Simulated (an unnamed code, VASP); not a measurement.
CaGe4N: VASP beside the unnamed code

```
CELL_PARAMETERS angstrom
5.03616 0.00000 0.00000
-2.51808 4.36145 0.00000
0.00000 0.00000 5.15635
ATOMIC_POSITIONS crystal
Ca 0.00000 0.00000 0.00000
Ge 0.33333 0.66667 0.00000
Ge 0.66667 0.33333 0.00000
Ge 0.33333 0.66667 0.50000
Ge 0.66667 0.33333 0.50000
N 0.00000 0.00000 0.50000
```

Alike in both runs: functional PBE; k mesh 6 × 6 × 4; occupations gaussian, width 0.1 eV; no spin polarisation.

The unnamed code relaxed the structure, and its values are those at the end. VASP's run is a single point on that final structure, the one shown.

|  | VASP | unnamed code |
| --- | --- | --- |
| version | VASP 6.6.1 | unnamed code |
| potentials or method | VASP PAW PBE potentials, release 64 (Ca_sv, Ge_d, N) | scalar-relativistic, plane waves, PAW |
| plane-wave cutoff (eV) | 520 | 420 |
| valence electrons in the cell | 71 | 71 |

```csv
,VASP,unnamed code,unnamed code less VASP
gap on the k mesh at the Fermi level (eV),none,none,-
pressure (GPa),0.0,0.0,-0.05
```

A gap of «none» marks a metal or a gap that the smearing closes. The functional is the same, so the differences come from potentials, cutoffs and numerics.

Run times:

|  | VASP | unnamed code |
| --- | --- | --- |
| wall time | not given | 55 s |
| run on | 1 core | 1 thread |
| processor | virtual AMD Turin | Intel Xeon at 2.5 GHz (Skylake/Cascade Lake) |
| launch command | `mpirun -np 1 vasp_std > vasp.out` | `dft run input.yaml --threads 1 --pin off --max-ram 2560MiB --backend cpu --events-out ev --progress --plain --runs-dir out` |

Each run was timed once on a shared host, so it is rough. The unnamed code's time covers its whole relaxation, of 5 steps. The unnamed code was a development build. These times show the scale of the cost.
